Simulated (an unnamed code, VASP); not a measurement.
## Two plane-wave programs on Ca

Contents of INCAR:

```
SYSTEM = Ca
PREC = Accurate ; ENCUT = 520
EDIFF = 1E-7 ; ISMEAR = -1
SIGMA = 0.03 ; LREAL = .False.
LASPH = .True. ; NELM = 100
ALGO = Normal ; ISIF = 2
LWAVE = .False. ; LCHARG = .True.
LELF = .True. ; LVHAR = .True.
NBANDS = 11
```

Contents of KPOINTS:

```
Automatic mesh
0
Gamma
  10 10 10
  0 0 0
```

Contents of POSCAR:

```
Ca
1.0
    0.0000000000      2.6714532750      2.6714532750
    2.6714532750      0.0000000000      2.6714532750
    2.6714532750      2.6714532750      0.0000000000
Ca
1
Direct
    0.0000000000      0.0000000000      0.0000000000
```

Input for the unnamed code:

```yaml
crystal:
  lattice:
    - [0.0, 2.671453275, 2.671453275]
    - [2.671453275, 0.0, 2.671453275]
    - [2.671453275, 2.671453275, 0.0]
  atoms:
    - { symbol: Ca, position: [0.0, 0.0, 0.0] }
hamiltonian:
  xc: lda
  pseudopotentials:
    kind: paw
    paw:
      Ca: "pseudopotentials/Ca.paw"
basis:
  ecutwfc: 420
  fft_grid_basis: typed
kpoints:
  mp_grid: { grid: [10, 10, 10], shift: [0, 0, 0] }
magnetization:
  spin_polarized: false
scf:
  occupations: { method: fermi_dirac, width: 0.03 }
  lower_state_search: "off"
output:
  stress: true
  write_density: true
  write_potential: true
  elf: true
  volumetric_format: npy
```

Alike in both runs: task single point; functional LDA; k mesh 10 × 10 × 10; occupations fermi-dirac, width 0.03 eV; no spin polarisation.

|  | VASP | unnamed code |
| --- | --- | --- |
| version | VASP 6.6.1 | unnamed code |
| potentials or method | VASP PAW LDA potentials, release 64 (Ca_sv), cutoff 520 eV | plane waves (420 eV) with PAW, scalar-relativistic |
| valence electrons in the cell | 10 | 10 |

```tsv
	VASP	unnamed code	unnamed code less VASP
pressure (GPa)	0.0	0.0	-0.01
```

LDA's correlation is that of Perdew and Zunger in VASP and of Perdew and Wang (1992) in the unnamed code.

Run times:

|  | unnamed code | VASP |
| --- | --- | --- |
| wall time | 0.41 s | not given |
| run on | 2 threads | 1 core |
| processor | Intel Xeon 6975P-C (Granite Rapids) | Intel Xeon 6975P-C (Granite Rapids) |
| launch command | `dft run input.yaml --threads 2 --pin off --max-ram 5120MiB --backend cpu --events-out ev --progress --plain --runs-dir out` | `mpirun -np 1 vasp_std > vasp.out` |

Each run was timed once on a host shared with other jobs, which can slow it. A run may also have computed things that aren't shown. The unnamed code was a development build.
